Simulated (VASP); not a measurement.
A run of VASP 6.6.1 is set up as follows.

Contents of INCAR:

```
SYSTEM = As
PREC     = Accurate       ! precision mode
ENCUT    = 500            ! plane-wave cutoff, eV
EDIFF    = 1E-7           ! SCF threshold, eV
ISMEAR   = 0              ! smearing method
SIGMA    = 0.1            ! smearing width, eV
LREAL    = .False.        ! projectors in reciprocal space
LASPH    = .True.         ! aspherical terms in the spheres
NELM     = 120            ! most SCF steps
ALGO     = Normal         ! electronic algorithm
ISIF     = 3              ! what is computed and relaxed
LWAVE    = .False.        ! write WAVECAR
LCHARG   = .False.        ! write CHGCAR
GGA      = PE             ! functional
IBRION   = 2              ! ionic algorithm
NSW      = 90             ! ionic steps
EDIFFG   = -0.04          ! ionic threshold
GGA_COMPAT= .False.      
NELMIN   = 4
```

The input KPOINTS:

```
regular mesh
0
Gamma
  6 6 4
  0 0 0
```

The input POSCAR:

```
As
1.0
    3.3747869600      0.0000000000      0.0000000000
   -1.6873934800      2.9226512400      0.0000000000
    0.0000000000      0.0000000000      4.3502795500
As
2
Direct
    0.3333333300      0.6666666700      0.7812225700
    0.6666666700      0.3333333300      0.2187774300
```

Potentials or basis: VASP PAW PBE potentials, release 64 (As).

Run with:

```sh
$ cat potpaw_PBE.64/As/POTCAR > POTCAR
$ mpirun -np 1 vasp_std > vasp.out
```

Q: What does it give for the relaxed cell?

A: a = 3.653 Å, b = 3.653 Å, c = 4.639 Å, α = 90.00°, β = 90.00°, γ = 120.00°.

Q: What does it give for the band gap on the k mesh?

A: Zero (bands 5 and 6 overlap by 0.16 eV).

Q: Estimate the space group after relaxing (to 0.1 Å).

A: P-3m1 (No. 164).

Q: Predict the relaxed volume.

A: 26.81 Å³/atom.

Step by step:
```csv
step,energy change (eV),largest force (eV/Å),pressure (GPa),volume (Å³)
1,0.0000,1.4896,-3.34,42.91
2,-0.3393,0.6747,5.54,40.10
3,-0.3630,0.5797,8.14,39.51
4,-0.3451,0.4238,14.05,38.32
5,-0.3683,0.2796,9.89,39.13
6,-0.5368,0.2356,9.79,40.63
7,-0.5581,0.6599,9.42,41.29
8,-0.6808,0.3084,2.16,44.90
9,-0.6871,0.6016,0.04,46.29
10,-0.6874,0.5570,0.38,46.06
11,-0.7095,0.5272,0.06,46.69
12,-0.7562,0.3326,-0.72,48.58
13,-0.7917,0.1114,-0.56,52.40
14,-0.7919,0.2023,-0.49,53.02
15,-0.8092,0.0260,-0.25,52.80
16,-0.8102,0.1088,-0.13,52.72
17,-0.8102,0.1015,-0.14,52.72
18,-0.8101,0.0678,0.61,52.44
19,-0.8106,0.0207,0.21,52.59
20,-0.8110,0.0017,0.18,52.85
21,-0.8115,0.0431,0.09,53.39
22,-0.8119,0.0050,-0.07,53.63
```

Caveat: the k points lie up to 0.34 Å⁻¹ apart in the final cell; the volume moved by over 15 % at a fixed basis, so the end points are rough; this functional lacks dispersion, which binds layers or chains, so the pressure and a relaxed spacing across them are unreliable.

The PBE cell relaxation behind this (2 atoms in its input) needed 2 min of wall time on one MPI rank of Intel Xeon 8481C. The host was shared, so the time is rough.
